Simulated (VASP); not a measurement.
Set up this calculation in VASP 6.6.1, as the native input.

| Item | Value |
| --- | --- |
| Task | single point |
| Functional | r2SCAN |
| Potentials or basis | VASP PAW PBE potentials, release 64 (In_d, P) |
| Cutoff | 550 eV |
| k mesh | 6 × 6 × 6 |
| Occupations | methfessel-paxton, width 0.2 eV |
| Spin | no spin polarisation |
| Dipole correction | no |
| Further INCAR settings | ALGO = Normal; EDIFF = 1e-06; NBANDS = 16 |

Crystal: InP.

```xyz
2
Lattice="0.0000 2.9538 2.9538 2.9538 0.0000 2.9538 2.9538 2.9538 0.0000" Properties=species:S:1:pos:R:3 pbc="T T T"
In    0.0000    0.0000    0.0000
P     1.4769    1.4769    1.4769
```

The input as run:

POSCAR

```
InP
1.0
    0.0000000000      2.9538133435      2.9538133435
    2.9538133435      0.0000000000      2.9538133435
    2.9538133435      2.9538133435      0.0000000000
In P
1 1
Direct
    0.0000000000      0.0000000000      0.0000000000
    0.2500000000      0.2500000000      0.2500000000
```

INCAR.step1

```
SYSTEM = InP
ALGO = Normal
EDIFF = 1E-5
ENCUT = 550
GGA = PE
GGA_COMPAT = .False.
ISMEAR = 1
LASPH = .True.
LCHARG = .False.
LREAL = .False.
LWAVE = .True.
NBANDS = 16
NELM = 120
PREC = Accurate
SIGMA = 0.2
```

INCAR.step2

```
SYSTEM = InP
ALGO = Normal
EDIFF = 1E-6
ENCUT = 550
GGA_COMPAT = .False.
ISIF = 2
ISMEAR = 1
ISTART = 1
LASPH = .True.
LCHARG = .True.
LELF = .True.
LMIXTAU = .True.
LREAL = .False.
LVHAR = .True.
LWAVE = .False.
METAGGA = R2SCAN
NBANDS = 16
NELM = 120
PREC = Accurate
SIGMA = 0.2
```

KPOINTS

```
k-points
0
Gamma
  6 6 6
  0 0 0
```

Potentials or basis: VASP PAW PBE potentials, release 64 (In_d, P).

Run with:

```bash
$ cat potpaw_PBE.64/In_d/POTCAR potpaw_PBE.64/P/POTCAR > POTCAR
$ cp INCAR.step1 INCAR
$ mpirun -np 1 vasp_std > vasp.out
$ cp INCAR.step2 INCAR
$ mpirun -np 1 vasp_std > vasp.out
```

Results of the run:

```json
{
 "Pressure": "-0.1 GPa",
 "Band gap on the k mesh": "1.03 eV"
}
```

Caveat: the PAW data sets were made with another functional, which shifts forces and pressure a little; spin-orbit coupling is left out, which moves the levels of the heavy elements.

Wall time 73 s on 1 thread of Intel Xeon 8481C, with other jobs on the host, peak memory 0.18 GiB.
